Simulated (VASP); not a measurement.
Wanted: the native input for a VASP 6.6.1 run.

```
Task                   : single point
Functional             : PBE
Potentials or basis    : VASP PAW PBE potentials, release 64 (Y_sv, N)
Cutoff                 : 600 eV
k mesh                 : 8 × 8 × 8
Occupations            : fermi-dirac, width 0.02 eV
Spin                   : no spin polarisation
Dipole correction      : no
Further INCAR settings : ALGO = Normal; EDIFF = 1e-06; NBANDS = 15
```

The structure of YN lies in POSCAR:

```
YN
1.0
    0.0000000000      2.5283729990      2.5283729990
    2.5283729990      0.0000000000      2.5283729990
    2.5283729990      2.5283729990      0.0000000000
Y N
1 1
Direct
    0.0000000000      0.0000000000      0.0000000000
    0.2500000000      0.2500000000      0.2500000000
```

This cell differs from its parent crystal: strain -4.0%.

The input as run:

INCAR

```
ALGO = Normal
EDIFF = 1E-6
ENCUT = 600
GGA = PE
GGA_COMPAT = False
ISIF = 2
ISMEAR = -1
LASPH = True
LCHARG = False
LREAL = False
LWAVE = False
NBANDS = 15
NELM = 120
PREC = Accurate
SIGMA = 0.02
```

KPOINTS

```
k-points
0
Gamma
  8 8 8
```

Potentials or basis: VASP PAW PBE potentials, release 64 (Y_sv, N).

Run with:

```console
$ cat potpaw_PBE.64/Y_sv/POTCAR potpaw_PBE.64/N/POTCAR > POTCAR
$ mpirun -np 1 vasp_std > vasp.out
```

Results of the run:

| Property | Result |
| --- | --- |
| Pressure | 18.2 GPa |
| Band gap on the k mesh | 2.30 eV, indirect (the least direct gap lies 0.8 meV higher) |

Caveat: the cell differs from its parent crystal (strain -4.0%).

Run time: 12 s on 1 thread of Intel(R) Xeon(R) 6975P-C (Granite Rapids), on a shared host, peak memory 0.19 GiB.
